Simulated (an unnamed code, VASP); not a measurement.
## SrMnCd: VASP beside the unnamed code

```
CELL_PARAMETERS angstrom
4.56530 0.00000 0.00000
0.00000 4.56530 0.00000
0.00000 0.00000 7.59902
ATOMIC_POSITIONS crystal
Mn 0.75000 0.25000 0.50000
Mn 0.25000 0.75000 0.50000
Sr 0.25000 0.25000 0.17020
Sr 0.75000 0.75000 0.82980
Cd 0.25000 0.25000 0.71450
Cd 0.75000 0.75000 0.28550
```

Alike in both runs: task single point; functional PBE; k mesh 4 × 4 × 3; occupations fermi-dirac, width 0.01 eV; no spin polarisation.

|  | VASP | unnamed code |
| --- | --- | --- |
| version | VASP 6.6.1 | unnamed code |
| potentials or method | VASP PAW PBE potentials, release 64 (Mn_pv, Sr_sv, Cd) | PAW plane waves |
| plane-wave cutoff (eV) | 500 | 420 |
| valence electrons in the cell | 70 | 90 |

|  | VASP | unnamed code | unnamed code less VASP |
| --- | --- | --- | --- |
| gap on the k mesh at the Fermi level (eV) | none | none | - |
| pressure (GPa) | -2.8 | -3.1 | -0.25 |
| traceless stress, the component that is largest in VASP (GPa) | 1.03 | 1.05 | +0.020 |
| rms of the force components (eV/Å) | 0.324 | 0.331 | +0.0069 |

Atom by atom the forces differ by 0.007 eV/Å (rms over components). A gap of «none» marks a metal or a gap that the smearing closes. The functional is the same, so the differences come from potentials, cutoffs and numerics. VASP's potentials hold 70 valence electrons a cell and the unnamed code's 90, so a difference there can come from the potentials and not from the codes.

Run times:

- unnamed code: 5.2 s of wall time on 1 thread of an Arm Neoverse V2, started by `dft run input.yaml --threads 1 --pin off --max-ram 2560MiB --backend cpu --events-out ev --progress --plain --runs-dir out`.

Each time is that of a single run on a host shared with other jobs, which can slow it. A time includes anything else that the run computed. The unnamed code was a development build. These times show the scale of the cost.
